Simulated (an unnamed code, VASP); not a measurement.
## MnSi: VASP beside the unnamed code

File INCAR:

```
PREC = Accurate ; ENCUT = 520
EDIFF = 1E-6 ; ISMEAR = 0
SIGMA = 0.1 ; LREAL = False
LASPH = True ; NELM = 150
ALGO = Normal ; ISIF = 2
LWAVE = False ; LCHARG = True
ISPIN = 2 ; MAGMOM = 4 4 0 0
LORBIT = 11 ; LMAXMIX = 4
GGA = PE ; LELF = True
LVHAR = True ; NBANDS = 29
```

KPOINTS

```
Automatic mesh
0
Gamma
  6 6 4
```

The input POSCAR:

```
MnSi
1.0
    3.3689833746      0.0000000000      0.0000000000
    0.0000000000      3.3689833746      0.0000000000
    0.0000000000      0.0000000000      4.2570034489
Mn Si
2 2
Direct
    0.0000000000      0.5000000000      0.2351000000
    0.5000000000      0.0000000000      0.7649000000
    0.0000000000      0.0000000000      0.0000000000
    0.5000000000      0.5000000000      0.0000000000
```

Input for the unnamed code:

```yaml
crystal:
  lattice:
    - [3.3689833746, 0.0, 0.0]
    - [0.0, 3.3689833746, 0.0]
    - [0.0, 0.0, 4.2570034489]
  atoms:
    - { symbol: Mn, position: [0.0, 0.5, 0.2351], spin: 4.0 }
    - { symbol: Mn, position: [0.5, 0.0, 0.7649], spin: 4.0 }
    - { symbol: Si, position: [0.0, 0.0, 0.0] }
    - { symbol: Si, position: [0.5, 0.5, 0.0] }
basis:
  ecutwfc: 420
kpoints:
  mp_grid: { grid: [6, 6, 4] }
hamiltonian:
  xc: pbe
scf:
  occupations: { method: gaussian, width: 0.1 }
  lower_state_search: "off"
output:
  forces: true
  stress: true
  eigenvalues: true
  populations: true
magnetization:
  spin_polarized: true
```

Alike in both runs: task single point; functional PBE; k mesh 6 × 6 × 4; occupations gaussian, width 0.1 eV; collinear spin.

|  | VASP | unnamed code |
| --- | --- | --- |
| version | VASP 6.6.1 | unnamed code |
| potentials or method | VASP PAW PBE potentials, release 64 (Mn_pv, Si) | scalar-relativistic, plane waves, PAW |
| plane-wave cutoff (eV) | 520 | 420 |
| valence electrons in the cell | 34 | 38 |

The unnamed code gave:

- gap on the k mesh at the Fermi level (eV): none
- rms of the force components (eV/Å): 4.725
- net moment per atom (μB): 0.62
- size of the moment on the site where the two differ most (μB): 1.03

Q: What did VASP give for the same quantities?

A: gap on the k mesh at the Fermi level (eV): none; rms of the force components (eV/Å): 4.798; net moment per atom (μB): 0.62; size of the moment on the site where the two differ most (μB): 1.24.

Site moments also hang on the region over which each program counts them. Atom by atom the forces differ by 0.073 eV/Å (rms over components). A gap of «none» marks a metal or a gap that the smearing closes. VASP's potentials hold 34 valence electrons a cell and the unnamed code's 38, so a difference there can come from the potentials and not from the codes.

The k mesh is coarse, so the values compare programs but aren't converged.

Run times:

|  | VASP | unnamed code |
| --- | --- | --- |
| wall time | not given | 3.9 s |
| run on | 1 core | 1 thread |
| processor | Intel Xeon 6975P-C (Granite Rapids) | Intel Xeon 6975P-C (Granite Rapids) |
| launch command | `mpirun -np 1 vasp_std > vasp.out` | `dft run input.yaml --threads 1 --pin off --max-ram 2560MiB --backend cpu --events-out ev --progress --plain --runs-dir out` |

Each time is that of a single run on a shared host, so it is rough. A run may also have computed things that aren't shown. The unnamed code was a development build. These times show the scale of the cost.
